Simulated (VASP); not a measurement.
# Tl (P6_3/mmc) in VASP: electric field gradients with PBE

Aim: the electric field gradients of Tl with PBE.

All numbers are computed with VASP 6.6.1; they aren't measurements. Logs are shortened: lines on timing, memory, paths and dates and some standing lists are left out, and cuts for length are marked.

### Step 1. The cell of the first run

Symmetry: P6_3/mmc, No. 194, hexagonal system. The conventional cell has a = 3.456 Å, b = 3.456 Å, c = 5.525 Å, α = 90.00°, β = 90.00°, γ = 120.00°. Within 4.5 Å of Tl (site symmetry -6m2) lie 12 Tl at 3.41 to 3.46 Å.

### Step 2. Electric field gradients, PBE, non-collinear spin, zero start, spin-orbit coupling

INCAR

```
PREC = Accurate
ENCUT = 520
EDIFF = 1E-8
ISMEAR = -1
SIGMA = 0.03
LREAL = False
LASPH = True
NELM = 150
ALGO = Normal
ISIF = 2
LWAVE = False
LCHARG = False
MAGMOM = 0 0 0 0 0 0
LORBIT = 11
LSORBIT = True
GGA_COMPAT = False
LORBMOM = True
GGA = PE
LEFG = True
NBANDS = 38
```

KPOINTS

```
regular mesh
0
Gamma
  12 12 7
```

POSCAR

```
Tl
1.0
    3.4559983565      0.0000000000      0.0000000000
   -1.7279991783      2.9929823722      0.0000000000
    0.0000000000      0.0000000000      5.5250000000
Tl
2
Direct
    0.3333333333      0.6666666667      0.2500000000
    0.6666666667      0.3333333333      0.7500000000
```

Potentials or basis: VASP PAW PBE potentials, release 64 (Tl_d).

Run with:

```bash
$ cat potpaw_PBE.64/Tl_d/POTCAR > POTCAR
$ mpirun -np 1 vasp_ncl > vasp.out
```

OUTCAR:

```text
PREC = Accurate
   ENCUT = 520
   EDIFF = 1E-8
   ISMEAR = -1
   LREAL = False
   LASPH = True
   NELM = 150
   ISIF = 2
   LORBIT = 11
   LSORBIT = True
   GGA = PE

 ion  position               nearest neighbor table
   1  0.333  0.667  0.250-   2 3.41   2 3.41   2 3.41   2 3.41   2 3.41   2 3.41
   2  0.667  0.333  0.750-   1 3.41   1 3.41   1 3.41   1 3.41   1 3.41   1 3.41

  LATTYP: Found a hexagonal cell.
 ALAT       =     3.4559983565
 C/A-ratio  =     1.5986697417

  Lattice vectors:

 A1 = (   3.4559983565,   0.0000000000,   0.0000000000)
 A2 = (  -1.7279991783,   2.9929823722,   0.0000000000)
 A3 = (   0.0000000000,   0.0000000000,   5.5250000000)

Analysis of symmetry for initial positions (statically):
=====================================================================
 Subroutine PRICEL returns:
 Original cell was already a primitive cell.

 Routine SETGRP: Setting up the symmetry group for a
 hexagonal supercell.

 Subroutine GETGRP returns: Found 24 space group operations
 (whereof 12 operations were pure point group operations)
 out of a pool of 24 trial point group operations.

The static configuration has the point symmetry D_3d.
 The point group associated with its full space group is D_6h.

Analysis of symmetry for dynamics (positions and initial velocities):
=====================================================================
 Subroutine PRICEL returns:
 Original cell was already a primitive cell.

 Routine SETGRP: Setting up the symmetry group for a
 hexagonal supercell.

 Subroutine GETGRP returns: Found 24 space group operations
 (whereof 12 operations were pure point group operations)
 out of a pool of 24 trial point group operations.

The dynamic configuration has the point symmetry D_3d.
 The point group associated with its full space group is D_6h.

Analysis of structural, dynamic, and magnetic symmetry:
=====================================================================
 Subroutine PRICEL returns:
 Original cell was already a primitive cell.

 Routine SETGRP: Setting up the symmetry group for a
 hexagonal supercell.

 Subroutine GETGRP returns: Found 24 space group operations
 (whereof 12 operations were pure point group operations)
 out of a pool of 24 trial point group operations.

The overall configuration has the point symmetry D_3d.
 The point group associated with its full space group is D_6h.

 Subroutine INISYM returns: Found 24 space group operations
 (whereof 12 operations are pure point group operations),
 and found     1 'primitive' translations

----------------------------------------------------------------------------------------

                                     Primitive cell

  volume of cell :      57.1492

  direct lattice vectors                    reciprocal lattice vectors
     3.455998356  0.000000000  0.000000000     0.289351989  0.167057449  0.000000000
    -1.727999178  2.992982372  0.000000000     0.000000000  0.334114898  0.000000000
     0.000000000  0.000000000  5.525000000     0.000000000  0.000000000  0.180995475

  length of vectors
     3.455998356  3.455998357  5.525000000     0.334114898  0.334114898  0.180995475

  position of ions in fractional coordinates (direct lattice)
     0.333333333  0.666666667  0.250000000
     0.666666667  0.333333333  0.750000000

  ion indices of the primitive-cell ions
   primitive index   ion index
                 1           1
                 2           2

----------------------------------------------------------------------------------------

[... 1121 lines left out ...]
  Total        1.1179546      1.1179546      0.7085470     -0.0000000      0.0000000      0.0000000
  in kB       31.3418597     31.3418597     19.8641167     -0.0000000      0.0000000      0.0000000
  external PRESSURE =      27.5159454 kB  Pullay stress =       0.0000000 kB

 VOLUME and BASIS-vectors are now :
 -----------------------------------------------------------------------------
  energy-cutoff  :      520.00
  volume of cell :       57.15
      direct lattice vectors                 reciprocal lattice vectors
     3.455998356  0.000000000  0.000000000     0.289351989  0.167057449  0.000000000
    -1.727999178  2.992982372  0.000000000     0.000000000  0.334114898  0.000000000
     0.000000000  0.000000000  5.525000000     0.000000000  0.000000000  0.180995475

 POSITION                                       TOTAL-FORCE (eV/Angst)
 -----------------------------------------------------------------------------------
     -0.00000      1.99532      1.38125        -0.000000      0.000000      0.000000
      1.72800      0.99766      4.14375         0.000000     -0.000000      0.000000
 -----------------------------------------------------------------------------------
    total drift:                                0.000000     -0.000000      0.000000

  FREE ENERGIE OF THE ION-ELECTRON SYSTEM (eV)
  ---------------------------------------------------
  free  energy   TOTEN  =        -4.9968623534 eV

  energy  without entropy=       -4.9935228850  energy(sigma->0) =       -4.99519262

 Electric field gradients (V/A^2)
---------------------------------------------------------------------
 ion       V_xx      V_yy      V_zz      V_xy      V_xz      V_yz
---------------------------------------------------------------------
   1      -0.820    -0.820     1.640    -0.000    -0.000     0.000
   2      -0.820    -0.820     1.640    -0.000     0.000    -0.000
---------------------------------------------------------------------

 Electric field gradients after diagonalization (V/A^2)
 (convention: |V_zz| > |V_xx| > |V_yy|)
----------------------------------------------------------------------
 ion       V_xx      V_yy      V_zz     asymmetry (V_yy - V_xx)/ V_zz
----------------------------------------------------------------------
   1      -0.820    -0.820     1.640       0.000
   2      -0.820    -0.820     1.640       0.000
----------------------------------------------------------------------

           NMR quadrupolar parameters

 Cq : quadrupolar parameter    Cq=e*Q*V_zz/h
 eta: asymmetry parameters     (V_yy - V_xx)/ V_zz
 Q  : nuclear electric quadrupole moment in mb (millibarn)
----------------------------------------------------------------------
 ion       Cq(MHz)       eta       Q (mb)
----------------------------------------------------------------------
   1       0.004       0.000       1.000
   2       0.004       0.000       1.000
----------------------------------------------------------------------

 orbital moment (x)

 # of ion     p       d       tot
 ----------------------------------------
  1         0.000   0.000   0.000
  2         0.000   0.000   0.000
 ----------------------------------------
            0.000   0.000   0.000

 orbital moment (y)

 # of ion     p       d       tot
 ----------------------------------------
  1        -0.000   0.000   0.000
  2        -0.000  -0.000  -0.000
 ----------------------------------------
           -0.000   0.000   0.000

 orbital moment (z)

 # of ion     p       d       tot
 ----------------------------------------
  1         0.000   0.000   0.000
  2         0.000   0.000   0.000
 ----------------------------------------
            0.000   0.000   0.000

 Spin-Orbit-Coupling matrix elements

 Ion:    1  E_soc:     -0.6250491
 l=   1
     0.0000000    -0.0552112    -0.0551766
    -0.0552112     0.0000000    -0.0552112
    -0.0551766    -0.0552112     0.0000000
 l=   2
     0.0000000    -0.0097938     0.0000000    -0.0097938    -0.0391655
    -0.0097938     0.0000000    -0.0293467    -0.0098914    -0.0097938
     0.0000000    -0.0293467     0.0000000    -0.0293467     0.0000000
    -0.0097938    -0.0098914    -0.0293467     0.0000000    -0.0097938
    -0.0391655    -0.0097938     0.0000000    -0.0097938     0.0000000
 l=   3
     0.0000000     0.0000000     0.0000000     0.0000000     0.0000000     0.0000000     0.0000000
     0.0000000     0.0000000     0.0000000     0.0000000     0.0000000     0.0000000     0.0000000
     0.0000000     0.0000000     0.0000000     0.0000000     0.0000000     0.0000000     0.0000000
     0.0000000     0.0000000     0.0000000     0.0000000     0.0000000     0.0000000     0.0000000
     0.0000000     0.0000000     0.0000000     0.0000000     0.0000000     0.0000000     0.0000000
     0.0000000     0.0000000     0.0000000     0.0000000     0.0000000     0.0000000     0.0000000
     0.0000000     0.0000000     0.0000000     0.0000000     0.0000000     0.0000000     0.0000000

 Ion:    2  E_soc:     -0.6250491
 l=   1
     0.0000000    -0.0552112    -0.0551766
    -0.0552112     0.0000000    -0.0552112
    -0.0551766    -0.0552112     0.0000000
 l=   2
     0.0000000    -0.0097938     0.0000000    -0.0097938    -0.0391655
    -0.0097938     0.0000000    -0.0293467    -0.0098914    -0.0097938
     0.0000000    -0.0293467     0.0000000    -0.0293467     0.0000000
    -0.0097938    -0.0098914    -0.0293467     0.0000000    -0.0097938
    -0.0391655    -0.0097938     0.0000000    -0.0097938     0.0000000
 l=   3
     0.0000000     0.0000000     0.0000000     0.0000000     0.0000000     0.0000000     0.0000000
     0.0000000     0.0000000     0.0000000     0.0000000     0.0000000     0.0000000     0.0000000
     0.0000000     0.0000000     0.0000000     0.0000000     0.0000000     0.0000000     0.0000000
     0.0000000     0.0000000     0.0000000     0.0000000     0.0000000     0.0000000     0.0000000
     0.0000000     0.0000000     0.0000000     0.0000000     0.0000000     0.0000000     0.0000000
     0.0000000     0.0000000     0.0000000     0.0000000     0.0000000     0.0000000     0.0000000
     0.0000000     0.0000000     0.0000000     0.0000000     0.0000000     0.0000000     0.0000000

 total charge

# of ion       s       p       d       tot
------------------------------------------
    1        1.181   0.403   9.639  11.223
    2        1.181   0.403   9.639  11.223
--------------------------------------------------
tot          2.363   0.806  19.277  22.446

 magnetization (x)

# of ion       s       p       d       tot
------------------------------------------
    1        0.000   0.000   0.000   0.000
    2        0.000   0.000   0.000   0.000
--------------------------------------------------
tot          0.000   0.000   0.000   0.000

 magnetization (y)

# of ion       s       p       d       tot
------------------------------------------
    1        0.000   0.000   0.000   0.000
    2        0.000   0.000   0.000   0.000
--------------------------------------------------
tot          0.000   0.000   0.000   0.000

 magnetization (z)

# of ion       s       p       d       tot
------------------------------------------
    1        0.000   0.000   0.000   0.000
    2        0.000   0.000   0.000   0.000
--------------------------------------------------
tot          0.000   0.000   0.000   0.000
```

Run time: 5.1 min. Hardware: 1 thread of Intel Xeon 8481C, shared host; peak memory 0.44 GiB.

Results:

```
Free energy                                           : -4.9969 eV
Pressure                                              : 2.8 GPa
Net moment                                            : 0.00 μB per cell
Largest electric field gradient by atom               : Tl +1.6 V/Å²
Valence electrons inside the program's atomic spheres : Tl 11.22
```

Moments on the atoms (μB; x, y, z):
```
Tl  0.00 0.00 0.00
Tl  0.00 0.00 0.00
```

Electric field gradients, principal values (V/Å²):
```
atom   least  middle  greatest (by size)
1 Tl  -0.820  -0.820               1.640
2 Tl  -0.820  -0.820               1.640
```

Caveat: without QUAD_EFG the Cq values of the log hold for a quadrupole moment of 1 mb, not for the nuclei.
